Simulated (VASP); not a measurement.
Crystal: Sn2F.

```
Sn F
1.0
     5.19481    0.00000    0.00000
     0.00000    5.19481    0.00000
     0.00000    0.00000    5.19481
Sn F
4 2
Direct
  0.25000 0.25000 0.25000
  0.25000 0.75000 0.75000
  0.75000 0.75000 0.25000
  0.75000 0.25000 0.75000
  0.00000 0.00000 0.00000
  0.50000 0.50000 0.50000
```

| Property | Result |
| --- | --- |
| Program | VASP 6.6.1 |
| Task | relaxation of cell and atoms |
| Functional | PBE |
| Potentials or basis | VASP PAW PBE potentials, release 64 (Sn_d, F) |
| Cutoff | 600 eV |
| k mesh | 4 × 4 × 4 |
| Occupations | gaussian, width 0.1 eV |
| Spin | no spin polarisation |

At the start: pressure 7.3 GPa; volume 23.36 Å³/atom.

Q: How do energy, volume and symmetry change on relaxing?

A: Over 3 steps the energy falls by 68.4 meV/atom and the volume is 26.75 Å³/atom (+14.5 %); space group Pn-3m (No. 224, to 0.1 Å) before and after.

The path:
```tsv
step	energy change (eV)	largest force (eV/Å)	pressure (GPa)	volume (Å³)
1	0.0000	0.0000	7.27	140.19
2	-0.4066	0.0000	-0.53	162.81
3	-0.4101	0.0000	0.02	160.48
```

Final structure:
```
CELL_PARAMETERS angstrom
5.43428 0.00000 0.00000
0.00000 5.43428 0.00000
0.00000 0.00000 5.43428
ATOMIC_POSITIONS crystal
Sn 0.25000 0.25000 0.25000
Sn 0.25000 0.75000 0.75000
Sn 0.75000 0.75000 0.25000
Sn 0.75000 0.25000 0.75000
F 0.00000 0.00000 0.00000
F 0.50000 0.50000 0.50000
```

Time and hardware: the PBE cell relaxation behind this (6 atoms in its input) needed 98 s of wall time on one MPI rank of AMD EPYC 9R45 (Zen 5). Command: `mpirun -np 1 vasp_std > vasp.out`. The host was shared with other jobs, which can slow a run.
